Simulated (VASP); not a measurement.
# RbTe2P3 (R-3m) in VASP: notebook

Runs on RbTe2P3. Level: PBE. Tasks: single point.

All numbers are computed with VASP 6.6.1; they aren't measurements. Logs are shortened: lines on timing, memory, paths and dates and some standing lists are left out, and cuts for length are marked.

## 1. The cell of the first run

Symmetry: R-3m, No. 166, trigonal system. The conventional cell has a = 4.869 Å, b = 4.869 Å, c = 27.196 Å, α = 90.00°, β = 90.00°, γ = 120.00°. Rb (site symmetry -3m) has 6 Te at 3.77 Å and 6 P at 4.75 Å and 6 Rb at 4.87 Å within 4.9 Å. Within 4.2 Å of Te (site symmetry 3m) lie 6 P at 3.17 Å and 3 Rb at 3.77 Å and 1 Te at 4.05 Å. Within 3.2 Å of P (site symmetry 2/m) lie 4 P at 2.43 Å and 4 Te at 3.17 Å.

The cell was generated, and may not be a known phase.

## 2. Single point, PBE

File INCAR:

```
PREC = Accurate
ENCUT = 520
EDIFF = 1E-7
ISMEAR = 0
SIGMA = 0.1
LREAL = False
LASPH = True
NELM = 100
ALGO = Normal
ISIF = 2
LWAVE = False
LCHARG = False
GGA = PE
NBANDS = 27
```

File KPOINTS:

```
regular mesh
0
Gamma
  12 12 12
```

File POSCAR:

```
RbTe2P3
1.0
    2.4345122719      1.4055663156      9.0653727327
   -2.4345122719      1.4055663156      9.0653727327
    0.0000000000     -2.8111326311      9.0653727327
Rb Te P
1 2 3
Direct
    0.0000000000      0.0000000000      0.0000000000
    0.5744339307      0.5744339307      0.5744339307
    0.4255660693      0.4255660693      0.4255660693
    0.0000000000      0.5000000000      0.0000000000
    0.5000000000      0.0000000000      0.0000000000
    0.0000000000      0.0000000000      0.5000000000
```

Potentials or basis: VASP PAW PBE potentials, release 64 (Rb_sv, Te, P).

Run with:

```sh
cat potpaw_PBE.64/Rb_sv/POTCAR potpaw_PBE.64/Te/POTCAR potpaw_PBE.64/P/POTCAR > POTCAR
mpirun -np 1 vasp_std > vasp.out
```

OUTCAR:

```text
PREC = Accurate
   ENCUT = 520
   EDIFF = 1E-7
   ISMEAR = 0
   LREAL = False
   LASPH = True
   NELM = 100
   ISIF = 2
   GGA = PE

 ion  position               nearest neighbor table
   1  0.000  0.000  0.000-   2 3.77   2 3.77   3 3.77   3 3.77   2 3.77   3 3.77
   2  0.574  0.574  0.574-   6 3.17   6 3.17   4 3.17   5 3.17   4 3.17   5 3.17   1 3.77   1 3.77
                             1 3.77
   3  0.426  0.426  0.426-   6 3.17   6 3.17   4 3.17   5 3.17   5 3.17   4 3.17   1 3.77   1 3.77
                             1 3.77
   4  0.000  0.500  0.000-   5 2.43   5 2.43   6 2.43   6 2.43   2 3.17   3 3.17   3 3.17   2 3.17

   5  0.500  0.000  0.000-   4 2.43   4 2.43   6 2.43   6 2.43   2 3.17   3 3.17   3 3.17   2 3.17

   6  0.000  0.000  0.500-   4 2.43   5 2.43   4 2.43   5 2.43   3 3.17   2 3.17   3 3.17   2 3.17

  LATTYP: Found a trigonal (rhomboedric) cell.
 ALAT       =     9.4912301338
 COS(alpha) =     0.8684142306

  Lattice vectors:

 A1 = (   2.4345122719,   1.4055663156,   9.0653727327)
 A2 = (  -2.4345122719,   1.4055663156,   9.0653727327)
 A3 = (   0.0000000000,  -2.8111326311,   9.0653727327)

Analysis of symmetry for initial positions (statically):
=====================================================================
 Subroutine PRICEL returns:
 Original cell was already a primitive cell.

 Routine SETGRP: Setting up the symmetry group for a
 trigonal (rhombohedral) supercell.

 Subroutine GETGRP returns: Found 12 space group operations
 (whereof 12 operations were pure point group operations)
 out of a pool of 12 trial point group operations.

The static configuration has the point symmetry D_3d.

Analysis of symmetry for dynamics (positions and initial velocities):
=====================================================================
 Subroutine PRICEL returns:
 Original cell was already a primitive cell.

 Routine SETGRP: Setting up the symmetry group for a
 trigonal (rhombohedral) supercell.

 Subroutine GETGRP returns: Found 12 space group operations
 (whereof 12 operations were pure point group operations)
 out of a pool of 12 trial point group operations.

The dynamic configuration has the point symmetry D_3d.

 Subroutine INISYM returns: Found 12 space group operations
 (whereof 12 operations are pure point group operations),
 and found     1 'primitive' translations

----------------------------------------------------------------------------------------

                                     Primitive cell

  volume of cell :     186.1231

  direct lattice vectors                    reciprocal lattice vectors
     2.434512272  1.405566316  9.065372733     0.205379946  0.118576167  0.036769953
    -2.434512272  1.405566316  9.065372733    -0.205379946  0.118576167  0.036769953
     0.000000000 -2.811132631  9.065372733     0.000000000 -0.237152335  0.036769953

  length of vectors
     9.491230134  9.491230134  9.491230134     0.239985957  0.239985957  0.239985957

  position of ions in fractional coordinates (direct lattice)
     0.000000000  0.000000000  0.000000000
     0.574433931  0.574433931  0.574433931
     0.425566069  0.425566069  0.425566069
     0.000000000  0.500000000  0.000000000
     0.500000000  0.000000000  0.000000000
     0.000000000  0.000000000  0.500000000

  ion indices of the primitive-cell ions
   primitive index   ion index
                 1           1
                 2           2
                 3           3
                 4           4
                 5           5
                 6           6

----------------------------------------------------------------------------------------

 KPOINTS: regular mesh

Automatic generation of k-mesh.
 Grid dimensions read from file:
 generate k-points for:   12   12   12

 Generating k-lattice:

  Cartesian coordinates                     Fractional coordinates (reciprocal lattice)
     0.017114996  0.009881347  0.003064163     0.083333333 -0.000000000  0.000000000
    -0.017114996  0.009881347  0.003064163    -0.000000000  0.083333333  0.000000000
     0.000000000 -0.019762695  0.003064163     0.000000000  0.000000000  0.083333333

  Length of vectors
     0.019998830  0.019998830  0.019998830

  Shift w.r.t. Gamma in fractional coordinates (k-lattice)
     0.000000000  0.000000000  0.000000000

 Subroutine IBZKPT returns following result:
 ===========================================

 Found    189 irreducible k-points:

 Following reciprocal coordinates:
            Coordinates               Weight
  0.000000  0.000000  0.000000      1.000000
  0.083333  0.000000  0.000000      6.000000
  0.166667  0.000000  0.000000      6.000000
  0.250000  0.000000  0.000000      6.000000
  0.333333  0.000000  0.000000      6.000000
  0.416667  0.000000  0.000000      6.000000
[... 16 lines left out ...]
  0.500000  0.166667  0.000000     12.000000
 -0.416667  0.166667 -0.000000     12.000000
 [... further k-points ...]
   k-points           NKPTS =    189   k-points in BZ     NKDIM =    189   number of bands    NBANDS=     27
   number of dos      NEDOS =    301   number of ions     NIONS =      6
   total plane-waves  NPLWV = 373248
   dimension x,y,z NGX =    72 NGY =   72 NGZ =   72
   dimension x,y,z NGXF=   144 NGYF=  144 NGZF=  144
   ions per type =               1   2   3
   NGX,Y,Z   is equivalent  to a cutoff of  12.61, 12.61, 12.61 a.u.
   NGXF,Y,Z  is equivalent  to a cutoff of  25.22, 25.22, 25.22 a.u.
 SYSTEM =  unknown system
   PREC   = accura    normal or accurate (medium, high low for compatibility)
   ISTART =      0    job   : 0-new  1-cont  2-samecut
   ICHARG =      2    charge: 1-file 2-atom 10-const
   ISPIN  =      1    spin polarized calculation?
   LNONCOLLINEAR =      F non collinear calculations
   LSORBIT =      F    spin-orbit coupling
   LASPH  =      T    aspherical Exc in radial PAW
   ENCUT  =  520.0 eV  38.22 Ry    6.18 a.u.  17.65 17.65 17.65*2*pi/ulx,y,z
   NELM   =    100;   NELMIN=  2; NELMDL= -5     # of ELM steps
   EDIFF  = 0.1E-06   stopping-criterion for ELM
   LREAL  =      F    real-space projection
   EDIFFG = 0.1E-05   stopping-criterion for IOM
   NSW    =      0    number of steps for IOM
   IBRION =     -1    ionic relax: 0-MD 1-quasi-New 2-CG
   NFREE  =      0    steps in history (QN), initial steepest desc. (CG)
   ISIF   =      2    stress and relaxation
   ISYM   =      2    0-nonsym 1-usesym 2-fastsym
   POTIM  = 0.5000    time-step for ionic-motion
   TEBEG  =    0.0;   TEEND  =   0.0 temperature during run
   PSTRESS=    0.0 pullay stress
   NELECT =      36.0000    total number of electrons
   NUPDOWN=      -1.0000    fix difference up-down
   EMIN   =  10.00;   EMAX   =-10.00  energy-range for DOS
   EFERMI =   0.00;   METHOD = LEGACY
   ISMEAR =     0;   SIGMA  =   0.10  broadening in eV -4-tet -1-fermi 0-gaus
   EFERMI_NEDOS =   21; number of points for ismear=-14 and -15
   IALGO  =     38    algorithm
   IMIX   =      4    mixing-type and parameters
     AMIX     =   0.40;   BMIX     =  1.00
     AMIX_MAG =   1.60;   BMIX_MAG =  1.00
  volume/ion in A,a.u.               =      31.02       209.34
  Fermi-wavevector in a.u.,A,eV,Ry     =   0.946765  1.789127 12.195776  0.896364
  Thomas-Fermi vector in A             =   2.074794
   LORBIT       =      0    0 simple, 1 ext, 2 COOP (PROOUT), +10 PAW based schemes
   GGA     = PE    functional components
   LHFCALC =     F    Hartree Fock is set to
   AEXX    =    0.0000 exact exchange contribution
   IVDW    =     0    specifies the selected vdW correction
   LEPSILON=     F    determine dielectric tensor
   LRPA    =     F    only Hartree local field effects (RPA)
 non-spin polarized calculation
 Gauss-broadening in eV      SIGMA  =   0.10
  energy-cutoff  :      520.00
  volume of cell :      186.12
 maximum number of plane-waves:      5036
   NGX = 35   NGY = 35   NGZ = 35

 number of electron      35.9999998 magnetization

 Free energy of the ion-electron system (eV)
  ---------------------------------------------------
  ext. energy  EPLUGINS =         0.00000000
  ---------------------------------------------------
  free energy    TOTEN  =       -21.10184025 eV

  energy without entropy =      -21.07278615  energy(sigma->0) =      -21.08731320

 E-fermi :   3.8525     XC(G=0):  -8.4097

 val. band max:        3.8520136595   @ k =   0.4167   0.4167   0.0000
 cond. band min:       3.8550231038   @ k =  -0.1667  -0.1667   0.0833
 fundamental gap:      0.0030094443
 Fermi energy:         3.8525148847

 k-point     1 :       0.0000    0.0000    0.0000
  band No.  band energies     occupation
      1     -23.4333      2.00000
      2     -10.7114      2.00000
      3      -7.7431      2.00000
      4      -7.5209      2.00000
      5      -7.5209      2.00000
      6      -6.7057      2.00000
[... 19 lines left out ...]
     26       8.7471      0.00000
     27       9.2362      0.00000

 k-point     2 :       0.0833    0.0000    0.0000
  band No.  band energies     occupation
      1     -23.4330      2.00000
      2     -10.6602      2.00000
      3      -7.7295      2.00000
      4      -7.5342      2.00000
      5      -7.5228      2.00000
      6      -6.7039      2.00000
[... 19 lines left out ...]
     26       8.8248      0.00000
     27       9.4538      0.00000

 k-point     3 :       0.1667    0.0000    0.0000
  band No.  band energies     occupation
      1     -23.4321      2.00000
      2     -10.5073      2.00000
      3      -7.6922      2.00000
      4      -7.5700      2.00000
      5      -7.5281      2.00000
      6      -6.6988      2.00000
[... 594 lines left out ...]
      1     -23.4285      2.00000
      2      -9.3480      2.00000
      3      -8.0441      2.00000
      4      -7.6555      2.00000
      5      -7.5813      2.00000
      6      -7.5222      2.00000
[... 19 lines left out ...]
     26       8.9410      0.00000
     27       9.2708      0.00000

 k-point    24 :      -0.4167    0.1667   -0.0000
  band No.  band energies     occupation
      1     -23.4282      2.00000
      2      -9.0414      2.00000
      3      -8.4174      2.00000
      4      -7.6720      2.00000
      5      -7.5867      2.00000
      6      -7.5182      2.00000
[... 19 lines left out ...]
     26       8.8980      0.00000
     27       9.3028      0.00000

 [... further k-points ...]

------------------------ aborting loop because EDIFF is reached ----------------------------------------

  FORCE on cell =-STRESS in cart. coord.  units (eV):
  Direction    XX          YY          ZZ          XY          YZ          ZX
  --------------------------------------------------------------------------------------
  -------------------------------------------------------------------------------------
  Total       -0.0785334     -0.0785334     -0.0501466      0.0000000     -0.0000000      0.0000000
  in kB       -0.6760282     -0.6760282     -0.4316698      0.0000000     -0.0000000      0.0000000
  external PRESSURE =      -0.5945754 kB  Pullay stress =       0.0000000 kB

 VOLUME and BASIS-vectors are now :
 -----------------------------------------------------------------------------
  energy-cutoff  :      520.00
  volume of cell :      186.12
      direct lattice vectors                 reciprocal lattice vectors
     2.434512272  1.405566316  9.065372733     0.205379946  0.118576167  0.036769953
    -2.434512272  1.405566316  9.065372733    -0.205379946  0.118576167  0.036769953
     0.000000000 -2.811132631  9.065372733     0.000000000 -0.237152335  0.036769953

 POSITION                                       TOTAL-FORCE (eV/Angst)
 -----------------------------------------------------------------------------------
      0.00000      0.00000      0.00000         0.000000     -0.000000      0.000000
      0.00000      0.00000     15.62237         0.000000     -0.000000     -0.008011
      0.00000      0.00000     11.57375         0.000000      0.000000      0.008011
     -1.21726      0.70278      4.53269        -0.000000     -0.000000      0.000000
      1.21726      0.70278      4.53269        -0.000000     -0.000000      0.000000
      0.00000     -1.40557      4.53269         0.000000      0.000000     -0.000000
 -----------------------------------------------------------------------------------
    total drift:                               -0.000000     -0.000000      0.000000

  FREE ENERGIE OF THE ION-ELECTRON SYSTEM (eV)
  ---------------------------------------------------
  free  energy   TOTEN  =       -21.1018402533 eV

  energy  without entropy=      -21.0727861460  energy(sigma->0) =      -21.08731320
```

Run time: 44 min. Hardware: 1 thread of Intel Xeon 6975P-C (Granite Rapids), shared host; peak memory 1.3 GiB.

Results:

```yaml
Free_energy: -21.1018 eV
Pressure: -0.1 GPa
Largest_force: 0.008 eV/Å
Band_gap_on_the_k_mesh: zero (bands 18 and 19 overlap by 0.69 eV)
```

Forces on the atoms (eV/Å):
```
Rb   0.000  0.000  0.000
Te   0.000  0.000 -0.008
Te   0.000  0.000  0.008
P    0.000  0.000  0.000
P    0.000  0.000  0.000
P    0.000  0.000  0.000
```

Levels at points of the mesh, in eV from the Fermi level:
```csv
k point,band 15,band 16,band 17,band 18,band 19,band 20,band 21,band 22
"(0.00, 0.00, 0.00)",-1.42,-1.42,0.02,0.22,0.22,0.25,0.25,2.21
"(0.50, 0.00, 0.00)",-1.33,-0.96,-0.68,-0.57,-0.11,0.66,0.77,1.48
"(0.50, 0.50, 0.00)",-1.28,-1.02,-0.68,-0.51,-0.04,0.28,0.83,1.39
"(0.50, 0.50, 0.50)",-1.33,-1.33,-0.84,0.07,0.07,0.21,0.21,3.23
```

Caveat: spin-orbit coupling is left out, which moves the levels of the heavy elements.

## 3. Single point, PBE

This run uses another cell than the first one, of 29.76 Å³/atom.

File INCAR:

```
SYSTEM = RbTe2P3
PREC = Accurate
ENCUT = 520
EDIFF = 1E-6
ISMEAR = 0
SIGMA = 0.1
LREAL = .FALSE.
LASPH = .TRUE.
NELM = 100
ALGO = Normal
ISIF = 2
LWAVE = .FALSE.
LCHARG = .FALSE.
GGA = PE
NBANDS = 27
```

File KPOINTS:

```
Automatic mesh
0
G
  3 3 3
  0 0 0
```

File POSCAR:

```
RbTe2P3
1.0
    3.1896177800      1.8415266800      5.0670923300
   -3.1896177800      1.8415266800      5.0670923300
    0.0000000000     -3.6830533600      5.0670923300
Rb Te P
1 2 3
Direct
    0.0000000000      0.0000000000      0.0000000000
    0.6265190200      0.6265190200      0.6265190200
    0.3734809800      0.3734809800      0.3734809800
    0.0000000000      0.5000000000      0.0000000000
    0.5000000000      0.0000000000      0.0000000000
    0.0000000000      0.0000000000      0.5000000000
```

Potentials or basis: VASP PAW PBE potentials, release 64 (Rb_sv, Te, P).

Run with:

```sh
cat potpaw_PBE.64/Rb_sv/POTCAR potpaw_PBE.64/Te/POTCAR potpaw_PBE.64/P/POTCAR > POTCAR
mpirun -np 1 vasp_std > vasp.out
```

Run time: 22 s. Hardware: 1 thread of Intel Xeon 6975P-C (Granite Rapids), shared host; peak memory 0.32 GiB.

Results (log left out):

```
Free energy            : -17.1887 eV
Pressure               : -6.0 GPa
Largest force          : 0.141 eV/Å
Band gap on the k mesh : zero (bands 18 and 19 overlap by 0.46 eV)
```

Forces in eV/Å, atoms in the order of the input:
```
Rb   0.000  0.000  0.000
Te   0.000  0.000  0.141
Te   0.000  0.000 -0.141
P    0.000  0.000  0.000
P    0.000  0.000  0.000
P    0.000  0.000  0.000
```

Stress tensor (GPa, compression positive):
```
-7.51  0.00  0.00
 0.00 -7.51  0.00
 0.00  0.00 -2.89
```

Levels at points of the mesh, in eV from the Fermi level:
```tsv
k point	band 15	band 16	band 17	band 18	band 19	band 20	band 21	band 22
(0.00, 0.00, 0.00)	-2.01	-1.91	-0.60	-0.60	0.90	0.90	1.65	1.79
```

Caveat: the k points lie up to 0.40 Å⁻¹ apart; spin-orbit coupling is left out, which moves the levels of the heavy elements.
